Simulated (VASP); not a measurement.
Set up this calculation in VASP 6.6.1, as the native input.

```yaml
Task: single point
Functional: PBE
Potentials_or_basis: VASP PAW PBE potentials, release 64 (Mg, Nb_sv, O)
Cutoff: 520 eV
k_mesh: 4 × 10 × 6
Occupations: gaussian, width 0.02 eV
Spin: no spin polarisation
Dipole_correction: no
Further_INCAR_settings: ALGO = Normal; EDIFF = 1e-07; NBANDS = 65
```

The structure of MgNb2O4 lies in POSCAR:

```
MgNb2O4
1.0
   10.8607247503      0.0000000000      0.0000000000
    0.0000000000      2.9766080098      0.0000000000
    0.0000000000      0.0000000000      5.0533151088
Mg Nb O
2 4 8
Direct
    0.5000000000      0.0000000000      0.0000000000
    0.0000000000      0.0000000000      0.0000000000
    0.2500000000      0.5000000000      0.1637592021
    0.2500000000      0.0000000000      0.6559401634
    0.7500000000      0.0000000000      0.3440598366
    0.7500000000      0.5000000000      0.8362407979
    0.3688528841      0.0000000000      0.3158772027
    0.1311471159      0.0000000000      0.3158772027
    0.1238658762      0.5000000000      0.8397374150
    0.3761341238      0.5000000000      0.8397374150
    0.6238658762      0.5000000000      0.1602625850
    0.8761341238      0.5000000000      0.1602625850
    0.6311471159      0.0000000000      0.6841227973
    0.8688528841      0.0000000000      0.6841227973
```

The input as run:

INCAR

```
SYSTEM = MgNb2O4
PREC     = Accurate       ! precision mode
ENCUT    = 520            ! plane-wave cutoff, eV
EDIFF    = 1E-7           ! SCF threshold, eV
ISMEAR   = 0              ! smearing method
SIGMA    = 0.02           ! smearing width, eV
LREAL    = .FALSE.        ! projectors in reciprocal space
LASPH    = .TRUE.         ! aspherical terms in the spheres
NELM     = 100            ! most SCF steps
ALGO     = Normal         ! electronic algorithm
ISIF     = 2              ! what is computed and relaxed
LWAVE    = .FALSE.        ! write WAVECAR
LCHARG   = .TRUE.         ! write CHGCAR
GGA      = PE             ! functional
LELF     = .TRUE.         ! ELF
LVHAR    = .TRUE.       
NBANDS   = 65             ! bands
```

KPOINTS

```
Automatic mesh
0
G
  4 10 6
  0 0 0
```

Potentials or basis: VASP PAW PBE potentials, release 64 (Mg, Nb_sv, O).

Launch:

```bash
$ cat potpaw_PBE.64/Mg/POTCAR potpaw_PBE.64/Nb_sv/POTCAR potpaw_PBE.64/O/POTCAR > POTCAR
$ mpirun -np 1 vasp_std > vasp.out
```

Results of the run:

| Item | Value |
| --- | --- |
| Pressure | -4.7 GPa |
| Largest force | 0.018 eV/Å |
| Band gap on the k mesh | 1.15 eV (least direct gap 1.35 eV) |

Caveat: the cell stands under tension.

It took 27 min on 1 thread of Oxide Virtual Turin-like Processor, on a shared host, peak memory 0.64 GiB.
